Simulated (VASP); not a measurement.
# TaN (Fm-3m) in VASP: single point with PBEsol

Aim: the single point of TaN with PBEsol.

Everything below comes from runs of VASP 6.6.1. Logs are shortened: lines on timing, memory, paths and dates and some standing lists are left out, and cuts for length are marked.

**1. The cell of the first run**

Symmetry: Fm-3m, No. 225, cubic system. The conventional cell has a = 4.375 Å, b = 4.375 Å, c = 4.375 Å, α = 90.00°, β = 90.00°, γ = 90.00°. Within 2.9 Å of Ta (site symmetry m-3m) lie 6 N at 2.19 Å. Within 2.9 Å of N (site symmetry m-3m) lie 6 Ta at 2.19 Å.

**2. Single point, PBEsol**

Input file INCAR:

```
SYSTEM = TaN
PREC = Accurate
ENCUT = 700
EDIFF = 1E-6
ISMEAR = 0
SIGMA = 0.1
LREAL = .False.
LASPH = .True.
NELM = 120
ALGO = Normal
ISIF = 2
LWAVE = .False.
LCHARG = .False.
GGA = PS
NBANDS = 16
GGA_COMPAT = .False.
```

Input file KPOINTS:

```
regular mesh
0
Gamma
  16 16 16
  0 0 0
```

Input file POSCAR:

```
TaN
1.0
    0.0000000000      2.1874109039      2.1874109039
    2.1874109039      0.0000000000      2.1874109039
    2.1874109039      2.1874109039      0.0000000000
Ta N
1 1
Direct
    0.0000000000      0.0000000000      0.0000000000
    0.5000000000      0.5000000000      0.5000000000
```

Potentials or basis: VASP PAW PBE potentials, release 64 (Ta_sv_GW, N).

Run with:

```
> cat potpaw_PBE.64/Ta_sv_GW/POTCAR potpaw_PBE.64/N/POTCAR > POTCAR
> mpirun -np 1 vasp_std > vasp.out
```

OUTCAR:

```text
SYSTEM = TaN
   PREC = Accurate
   ENCUT = 700
   EDIFF = 1E-6
   ISMEAR = 0
   LREAL = .False.
   LASPH = .True.
   NELM = 120
   ISIF = 2
   GGA = PS

 ion  position               nearest neighbor table
   1  0.000  0.000  0.000-   2 2.19   2 2.19   2 2.19   2 2.19   2 2.19   2 2.19
   2  0.500  0.500  0.500-   1 2.19   1 2.19   1 2.19   1 2.19   1 2.19   1 2.19

  LATTYP: Found a face centered cubic cell.
 ALAT       =     4.3748218078

  Lattice vectors:

 A1 = (   0.0000000000,   2.1874109039,   2.1874109039)
 A2 = (   2.1874109039,   0.0000000000,   2.1874109039)
 A3 = (   2.1874109039,   2.1874109039,   0.0000000000)

Analysis of symmetry for initial positions (statically):
=====================================================================
 Subroutine PRICEL returns:
 Original cell was already a primitive cell.

 Routine SETGRP: Setting up the symmetry group for a
 face centered cubic supercell.

 Subroutine GETGRP returns: Found 48 space group operations
 (whereof 48 operations were pure point group operations)
 out of a pool of 48 trial point group operations.

The static configuration has the point symmetry O_h .

Analysis of symmetry for dynamics (positions and initial velocities):
=====================================================================
 Subroutine PRICEL returns:
 Original cell was already a primitive cell.

 Routine SETGRP: Setting up the symmetry group for a
 face centered cubic supercell.

 Subroutine GETGRP returns: Found 48 space group operations
 (whereof 48 operations were pure point group operations)
 out of a pool of 48 trial point group operations.

The dynamic configuration has the point symmetry O_h .

 Subroutine INISYM returns: Found 48 space group operations
 (whereof 48 operations are pure point group operations),
 and found     1 'primitive' translations

----------------------------------------------------------------------------------------

                                     Primitive cell

  volume of cell :      20.9325

  direct lattice vectors                    reciprocal lattice vectors
     0.000000000  2.187410904  2.187410904    -0.228580739  0.228580739  0.228580739
     2.187410904  0.000000000  2.187410904     0.228580739 -0.228580739  0.228580739
     2.187410904  2.187410904  0.000000000     0.228580739  0.228580739 -0.228580739

  length of vectors
     3.093466167  3.093466167  3.093466167     0.395913453  0.395913453  0.395913453

  position of ions in fractional coordinates (direct lattice)
     0.000000000  0.000000000  0.000000000
     0.500000000  0.500000000  0.500000000

  ion indices of the primitive-cell ions
   primitive index   ion index
                 1           1
                 2           2

----------------------------------------------------------------------------------------

 KPOINTS: regular mesh

Automatic generation of k-mesh.
 Grid dimensions read from file:
 generate k-points for:   16   16   16

 Generating k-lattice:

  Cartesian coordinates                     Fractional coordinates (reciprocal lattice)
    -0.014286296  0.014286296  0.014286296     0.062500000  0.000000000  0.000000000
     0.014286296 -0.014286296  0.014286296     0.000000000  0.062500000  0.000000000
     0.014286296  0.014286296 -0.014286296     0.000000000  0.000000000  0.062500000

  Length of vectors
     0.024744591  0.024744591  0.024744591

  Shift w.r.t. Gamma in fractional coordinates (k-lattice)
     0.000000000  0.000000000  0.000000000

 Subroutine IBZKPT returns following result:
 ===========================================

 Found    145 irreducible k-points:

 Following reciprocal coordinates:
            Coordinates               Weight
  0.000000  0.000000  0.000000      1.000000
  0.062500  0.000000  0.000000      8.000000
  0.125000  0.000000  0.000000      8.000000
  0.187500  0.000000  0.000000      8.000000
  0.250000  0.000000  0.000000      8.000000
  0.312500  0.000000  0.000000      8.000000
[... 16 lines left out ...]
 -0.125000  0.062500  0.000000     24.000000
 -0.062500  0.062500  0.000000     12.000000
 [... further k-points ...]
   k-points           NKPTS =    145   k-points in BZ     NKDIM =    145   number of bands    NBANDS=     16
   number of dos      NEDOS =    301   number of ions     NIONS =      2
   total plane-waves  NPLWV =  21952
   dimension x,y,z NGX =    28 NGY =   28 NGZ =   28
   dimension x,y,z NGXF=    56 NGYF=   56 NGZF=   56
   ions per type =               1   1
   NGX,Y,Z   is equivalent  to a cutoff of  15.05, 15.05, 15.05 a.u.
   NGXF,Y,Z  is equivalent  to a cutoff of  30.09, 30.09, 30.09 a.u.
 SYSTEM =  TaN
   PREC   = accura    normal or accurate (medium, high low for compatibility)
   ISTART =      0    job   : 0-new  1-cont  2-samecut
   ICHARG =      2    charge: 1-file 2-atom 10-const
   ISPIN  =      1    spin polarized calculation?
   LNONCOLLINEAR =      F non collinear calculations
   LSORBIT =      F    spin-orbit coupling
   LASPH  =      T    aspherical Exc in radial PAW
   ENCUT  =  700.0 eV  51.45 Ry    7.17 a.u.   6.67  6.67  6.67*2*pi/ulx,y,z
   NELM   =    120;   NELMIN=  2; NELMDL= -5     # of ELM steps
   EDIFF  = 0.1E-05   stopping-criterion for ELM
   LREAL  =      F    real-space projection
   EDIFFG = 0.1E-04   stopping-criterion for IOM
   NSW    =      0    number of steps for IOM
   IBRION =     -1    ionic relax: 0-MD 1-quasi-New 2-CG
   NFREE  =      0    steps in history (QN), initial steepest desc. (CG)
   ISIF   =      2    stress and relaxation
   ISYM   =      2    0-nonsym 1-usesym 2-fastsym
   POTIM  = 0.5000    time-step for ionic-motion
   TEBEG  =    0.0;   TEEND  =   0.0 temperature during run
   PSTRESS=    0.0 pullay stress
   NELECT =      18.0000    total number of electrons
   NUPDOWN=      -1.0000    fix difference up-down
   EMIN   =  10.00;   EMAX   =-10.00  energy-range for DOS
   EFERMI =   0.00;   METHOD = LEGACY
   ISMEAR =     0;   SIGMA  =   0.10  broadening in eV -4-tet -1-fermi 0-gaus
   EFERMI_NEDOS =   21; number of points for ismear=-14 and -15
   IALGO  =     38    algorithm
   IMIX   =      4    mixing-type and parameters
     AMIX     =   0.40;   BMIX     =  1.00
     AMIX_MAG =   1.60;   BMIX_MAG =  1.00
  volume/ion in A,a.u.               =      10.47        70.63
  Fermi-wavevector in a.u.,A,eV,Ry     =   1.556773  2.941874 32.974294  2.423542
  Thomas-Fermi vector in A             =   2.660520
   LORBIT       =      0    0 simple, 1 ext, 2 COOP (PROOUT), +10 PAW based schemes
   GGA     = PS    functional components
   LHFCALC =     F    Hartree Fock is set to
   AEXX    =    0.0000 exact exchange contribution
   IVDW    =     0    specifies the selected vdW correction
   LEPSILON=     F    determine dielectric tensor
   LRPA    =     F    only Hartree local field effects (RPA)
 non-spin polarized calculation
 Gauss-broadening in eV      SIGMA  =   0.10
  energy-cutoff  :      700.00
  volume of cell :       20.93
 maximum number of plane-waves:       903
   NGX = 13   NGY = 13   NGZ = 13

 number of electron      18.0000000 magnetization

 Free energy of the ion-electron system (eV)
  ---------------------------------------------------
  ext. energy  EPLUGINS =         0.00000000
  ---------------------------------------------------
  free energy    TOTEN  =       -25.76152052 eV

  energy without entropy =      -25.75589549  energy(sigma->0) =      -25.75870800

 E-fermi :  13.8757     XC(G=0): -14.0506

 val. band max:       13.8654274379   @ k =  -0.2500   0.3750   0.1250
 cond. band min:      13.8806042893   @ k =  -0.3125   0.3125   0.1250
 fundamental gap:      0.0151768514
 Fermi energy:        13.8756944635

 k-point     1 :       0.0000    0.0000    0.0000
  band No.  band energies     occupation
      1     -55.5897      2.00000
      2     -21.7665      2.00000
      3     -21.7665      2.00000
      4     -21.7665      2.00000
      5      -5.0331      2.00000
      6      10.0453      2.00000
[... 8 lines left out ...]
     15      23.0228      0.00000
     16      38.3315      0.00000

 k-point     2 :       0.0625    0.0000    0.0000
  band No.  band energies     occupation
      1     -55.5874      2.00000
      2     -21.8043      2.00000
      3     -21.7699      2.00000
      4     -21.7699      2.00000
      5      -4.9345      2.00000
      6       9.5229      2.00000
[... 8 lines left out ...]
     15      23.3216      0.00000
     16      36.7404      0.00000

 k-point     3 :       0.1250    0.0000    0.0000
  band No.  band energies     occupation
      1     -55.5808      2.00000
      2     -21.9103      2.00000
      3     -21.7795      2.00000
      4     -21.7795      2.00000
      5      -4.6495      2.00000
      6       8.4708      2.00000
[... 8 lines left out ...]
     15      24.1520      0.00000
     16      34.4532      0.00000

 k-point     4 :       0.1875    0.0000    0.0000
  band No.  band energies     occupation
      1     -55.5709      2.00000
      2     -22.0651      2.00000
      3     -21.7939      2.00000
      4     -21.7939      2.00000
      5      -4.2086      2.00000
      6       7.2965      2.00000
[... 8 lines left out ...]
     15      25.2898      0.00000
     16      32.3929      0.00000
[... 324 lines left out ...]
 k-point    22 :      -0.1875    0.0625    0.0000
  band No.  band energies     occupation
      1     -55.5655      2.00000
      2     -22.1294      2.00000
      3     -21.8349      2.00000
      4     -21.7874      2.00000
      5      -3.9777      2.00000
      6       6.7333      2.00000
[... 8 lines left out ...]
     15      25.8449      0.00000
     16      30.8468      0.00000

 k-point    23 :      -0.1250    0.0625    0.0000
  band No.  band energies     occupation
      1     -55.5760      2.00000
      2     -21.9718      2.00000
      3     -21.8130      2.00000
      4     -21.7749      2.00000
      5      -4.4448      2.00000
      6       7.8086      2.00000
[... 8 lines left out ...]
     15      24.7377      0.00000
     16      32.8924      0.00000

 k-point    24 :      -0.0625    0.0625    0.0000
  band No.  band energies     occupation
      1     -55.5837      2.00000
      2     -21.8564      2.00000
      3     -21.7902      2.00000
      4     -21.7688      2.00000
      5      -4.7757      2.00000
      6       8.8149      2.00000
[... 8 lines left out ...]
     15      23.7968      0.00000
     16      35.1642      0.00000

 [... further k-points ...]

------------------------ aborting loop because EDIFF is reached ----------------------------------------

  FORCE on cell =-STRESS in cart. coord.  units (eV):
  Direction    XX          YY          ZZ          XY          YZ          ZX
  --------------------------------------------------------------------------------------
  -------------------------------------------------------------------------------------
  Total        0.0324637      0.0324637      0.0324637      0.0000000     -0.0000000     -0.0000000
  in kB        2.4847750      2.4847750      2.4847750      0.0000000     -0.0000000     -0.0000000
  external PRESSURE =       2.4847750 kB  Pullay stress =       0.0000000 kB

 VOLUME and BASIS-vectors are now :
 -----------------------------------------------------------------------------
  energy-cutoff  :      700.00
  volume of cell :       20.93
      direct lattice vectors                 reciprocal lattice vectors
     0.000000000  2.187410904  2.187410904    -0.228580739  0.228580739  0.228580739
     2.187410904  0.000000000  2.187410904     0.228580739 -0.228580739  0.228580739
     2.187410904  2.187410904  0.000000000     0.228580739  0.228580739 -0.228580739

 POSITION                                       TOTAL-FORCE (eV/Angst)
 -----------------------------------------------------------------------------------
      0.00000      0.00000      0.00000         0.000000     -0.000000      0.000000
      2.18741      2.18741      2.18741        -0.000000      0.000000     -0.000000
 -----------------------------------------------------------------------------------
    total drift:                                0.000000      0.000000      0.000000

  FREE ENERGIE OF THE ION-ELECTRON SYSTEM (eV)
  ---------------------------------------------------
  free  energy   TOTEN  =       -25.7615205220 eV

  energy  without entropy=      -25.7558954861  energy(sigma->0) =      -25.75870800
```

It took 88 s on 1 thread of AMD EPYC 7R13 (Zen 3), shared host; peak memory 0.2 GiB.

Results:

- Free energy: -25.7615 eV
- Pressure: 0.2 GPa
- Band gap on the k mesh: zero (bands 9 and 10 overlap by 4.13 eV)

Caveat: the PAW data sets were made with another functional, which shifts forces and pressure a little; spin-orbit coupling is left out, which moves the levels of the heavy elements.
